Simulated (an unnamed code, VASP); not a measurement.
# One calculation of NaHF2, two programs

```
CELL_PARAMETERS angstrom
1.69729 0.97993 4.57083
-1.69729 0.97993 4.57083
0.00000 -1.95986 4.57083
ATOMIC_POSITIONS crystal
Na 0.00000 0.00000 0.00000
H 0.50207 0.50207 0.50207
F 0.58085 0.58085 0.58085
F 0.41708 0.41708 0.41708
```

Change from the starting cell: shortest bond scaled by 0.95, LAPW.

Alike in both runs: task single point; functional LDA; k mesh 7 × 7 × 7; occupations fermi-dirac, width 0.03 eV; no spin polarisation.

|  | VASP | unnamed code |
| --- | --- | --- |
| version | VASP 6.6.1 | unnamed code |
| potentials or method | VASP PAW LDA potentials, release 64 (Na_pv, H, F), cutoff 520 eV | all-electron LAPW, scalar-relativistic |

The unnamed code gave:

| Item | Value |
| --- | --- |
| gap on the k mesh at the Fermi level (eV) | 6.72 |
| pressure (GPa) | -0.3 |
| traceless stress, the component that is largest in VASP (GPa) | 2.61 |
| rms of the force components (eV/Å) | 0.340 |

Q: Estimate VASP's values.

A: gap on the k mesh at the Fermi level (eV): 6.70; pressure (GPa): -0.4; traceless stress, the component that is largest in VASP (GPa): 3.18; rms of the force components (eV/Å): 0.379.

LDA's correlation is that of Perdew and Zunger in VASP and of Perdew and Wang (1992) in the unnamed code. Atom by atom the forces differ by 0.039 eV/Å (rms over components). The unnamed code ran all-electron here, and VASP with PAW potentials.

How long it took:

|  | VASP | unnamed code |
| --- | --- | --- |
| wall time | not given | 17 s |
| run on | 1 core | 1 thread |
| processor | Intel Xeon Platinum 8488C (Sapphire Rapids) | AMD EPYC 9R45 (Zen 5) |
| launch command | `mpirun -np 1 vasp_std > vasp.out` | `dft run input.yaml --threads 1 --pin off --max-ram 3072MiB --backend cpu --events-out ev --progress --plain --runs-dir out` |

Each time is that of a single run on a host shared with other jobs, which can slow it. A run may also have computed things that aren't shown. The unnamed code was a development build.
